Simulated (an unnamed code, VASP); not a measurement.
## Ge3N4 in VASP and in the unnamed code

File INCAR:

```
SYSTEM = Ge3N4
PREC = Accurate
ENCUT = 600
EDIFF = 1E-7
ISMEAR = 0
SIGMA = 0.02
LREAL = .False.
LASPH = .True.
NELM = 120
ALGO = Normal
ISIF = 3
LWAVE = .False.
LCHARG = .False.
GGA = PE
IVDW = 12
IBRION = 2
NSW = 70
EDIFFG = -0.005
GGA_COMPAT = .False.
NELMIN = 4
KPAR = 4
```

The input KPOINTS:

```
regular mesh
0
Gamma
  6 6 10
  0 0 0
```

Contents of POSCAR:

```
Ge3N4
1.0
    8.1293900246      0.0000000000      0.0000000000
   -4.0646950123      7.0402582786      0.0000000000
    0.0000000000      0.0000000000      3.1140866418
Ge N
6 8
Direct
    0.8290918224      0.2353462345      0.7500000000
    0.5937455879      0.8290918224      0.2500000000
    0.2353462345      0.4062544121      0.2500000000
    0.7646537655      0.5937455879      0.7500000000
    0.4062544121      0.1709081776      0.7500000000
    0.1709081776      0.7646537655      0.2500000000
    0.6666666667      0.3333333333      0.7500000000
    0.3333333333      0.6666666667      0.2500000000
    0.6695321238      0.9725139304      0.7500000000
    0.6970181934      0.6695321238      0.2500000000
    0.9725139304      0.3029818066      0.2500000000
    0.0274860696      0.6970181934      0.7500000000
    0.3304678762      0.0274860696      0.2500000000
    0.3029818066      0.3304678762      0.7500000000
```

Input for the unnamed code:

```yaml
crystal:
  lattice:
    - [8.1293900246, 0.0, 0.0]
    - [-4.0646950123, 7.0402582786, 0.0]
    - [0.0, 0.0, 3.1140866418]
  atoms:
    - { symbol: Ge, position: [0.8290918224, 0.2353462345, 0.75] }
    - { symbol: Ge, position: [0.5937455879, 0.8290918224, 0.25] }
    - { symbol: Ge, position: [0.2353462345, 0.4062544121, 0.25] }
    - { symbol: Ge, position: [0.7646537655, 0.5937455879, 0.75] }
    - { symbol: Ge, position: [0.4062544121, 0.1709081776, 0.75] }
    - { symbol: Ge, position: [0.1709081776, 0.7646537655, 0.25] }
    - { symbol: "N", position: [0.6666666667, 0.3333333333, 0.75] }
    - { symbol: "N", position: [0.3333333333, 0.6666666667, 0.25] }
    - { symbol: "N", position: [0.6695321238, 0.9725139304, 0.75] }
    - { symbol: "N", position: [0.6970181934, 0.6695321238, 0.25] }
    - { symbol: "N", position: [0.9725139304, 0.3029818066, 0.25] }
    - { symbol: "N", position: [0.0274860696, 0.6970181934, 0.75] }
    - { symbol: "N", position: [0.3304678762, 0.0274860696, 0.25] }
    - { symbol: "N", position: [0.3029818066, 0.3304678762, 0.75] }
basis:
  ecutwfc: 420
kpoints:
  mp_grid: { grid: [6, 6, 10] }
hamiltonian:
  xc: pbe
  dispersion: d3bj
scf:
  occupations: { method: gaussian, width: 0.02 }
output:
  forces: true
  stress: true
  eigenvalues: true
relax:
  adjacent_minimum: "off"
  f_tol: 0.005
  max_steps: 50
  cell: { stress_tol: 0.05 }
```

Alike in both runs: task relaxation of cell and atoms; functional PBE; dispersion D3(BJ); k mesh 6 × 6 × 10; occupations gaussian, width 0.02 eV; no spin polarisation.

```csv
,VASP,unnamed code
version,VASP 6.6.1,unnamed code
potentials or method,"VASP PAW PBE potentials, release 64 (Ge_d, N)","scalar-relativistic, plane waves, PAW"
plane-wave cutoff (eV),600,420
valence electrons in the cell,124,124
```

```tsv
	VASP	unnamed code	unnamed code less VASP
gap on the k mesh at the Fermi level, each at its own relaxed structure (eV)	2.06	2.01	-0.049
relaxed volume (Å³/atom)	12.48	12.52	+0.043
relaxed length of the cell vector where the two differ most in proportion (Å)	3.094	3.098	+0.0040
```

How long it took:

|  | VASP | unnamed code |
| --- | --- | --- |
| wall time | not given | 119 s |
| run on | 4 cores (one MPI rank each) | 4 threads |
| processor | Intel Xeon 6975P-C (Granite Rapids) | Intel Xeon Platinum 8259CL (Skylake/Cascade Lake) |
| launch command | `mpirun -np 4 vasp_std > vasp.out` | `dft run input.yaml --threads 4 --pin off --max-ram 10240MiB --backend cpu --events-out ev --progress --plain --runs-dir out` |

Each run was timed once on a host shared with other jobs, which can slow it. The unnamed code's time covers its whole relaxation, of 7 steps. The unnamed code was a development build.
